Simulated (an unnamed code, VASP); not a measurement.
Given: the input of a run of the unnamed code on BaZrO3.

The input input.yaml:

```yaml
crystal:
  lattice:
    - [4.19134, 0.0, 0.0]
    - [0.0, 4.19134, 0.0]
    - [0.0, 0.0, 4.19134]
  atoms:
    - { symbol: Ba, position: [0.0, 0.0, 0.0] }
    - { symbol: Zr, position: [0.5, 0.5, 0.5] }
    - { symbol: O, position: [0.5, 0.5, 0.0] }
    - { symbol: O, position: [0.5, 0.0, 0.5] }
    - { symbol: O, position: [0.0, 0.5, 0.5] }
hamiltonian:
  xc: pbe
  pseudopotentials: { kind: paw }
kpoints:
  mp_grid: { grid: [6, 6, 6] }
scf:
  occupations: { method: gaussian, width: 0.015 }
output:
  forces: true
  stress: true
  eigenvalues: true
```

Potentials or basis: unnamed-code PAW.

Launch:

```bash
$ dft run input.yaml --threads 2 --pin off --max-ram 5632MiB --backend cpu --events-out ev --progress --plain --runs-dir out
```

Translate it to VASP 6.6.1. Potentials there: VASP PAW PBE potentials, release 64 (Ba_sv, Zr_sv, O_h).

As run (the cutoff follows the program's own potentials):

Contents of INCAR:

```
SYSTEM = BaZrO3
  ALGO = Normal
  EDIFF = 1E-6
  ENCUT = 1340
  GGA = PE
  GGA_COMPAT = .FALSE.
  ISIF = 2
  ISMEAR = 0
  LASPH = .TRUE.
  LCHARG = .FALSE.
  LREAL = .FALSE.
  LWAVE = .FALSE.
  NBANDS = 28
  NELM = 120
  PREC = Accurate
  SIGMA = 0.015
```

The input KPOINTS:

```
k-points
0
G
  6 6 6
  0 0 0
```

The input POSCAR:

```
BaZrO3
1.0
    4.1913400000      0.0000000000      0.0000000000
    0.0000000000      4.1913400000      0.0000000000
    0.0000000000      0.0000000000      4.1913400000
Ba Zr O
1 1 3
Direct
    0.0000000000      0.0000000000      0.0000000000
    0.5000000000      0.5000000000      0.5000000000
    0.5000000000      0.5000000000      0.0000000000
    0.5000000000      0.0000000000      0.5000000000
    0.0000000000      0.5000000000      0.5000000000
```

Potentials or basis: VASP PAW PBE potentials, release 64 (Ba_sv, Zr_sv, O_h).

Launch:

```bash
$ cat potpaw_PBE.64/Ba_sv/POTCAR potpaw_PBE.64/Zr_sv/POTCAR potpaw_PBE.64/O_h/POTCAR > POTCAR
$ mpirun -np 1 vasp_std > vasp.out
```

Both were run:

|  | VASP | unnamed code | unnamed code less VASP |
| --- | --- | --- | --- |
| gap on the k mesh at the Fermi level (eV) | 3.19 | 3.24 | +0.046 |
| least direct gap on the mesh (eV) | 3.42 | 3.44 | +0.020 |
| pressure (GPa) | 5.0 | 4.0 | -0.91 |

Spin-orbit coupling is off throughout.

Run times:

- unnamed code: 0.99 s of wall time on 2 threads of an Intel Xeon Platinum 8488C (Sapphire Rapids), started by `dft run input.yaml --threads 2 --pin off --max-ram 5632MiB --backend cpu --events-out ev --progress --plain --runs-dir out`.

Each run was timed once on a shared host, so it is rough. A time includes anything else that the run computed. The unnamed code was a development build.
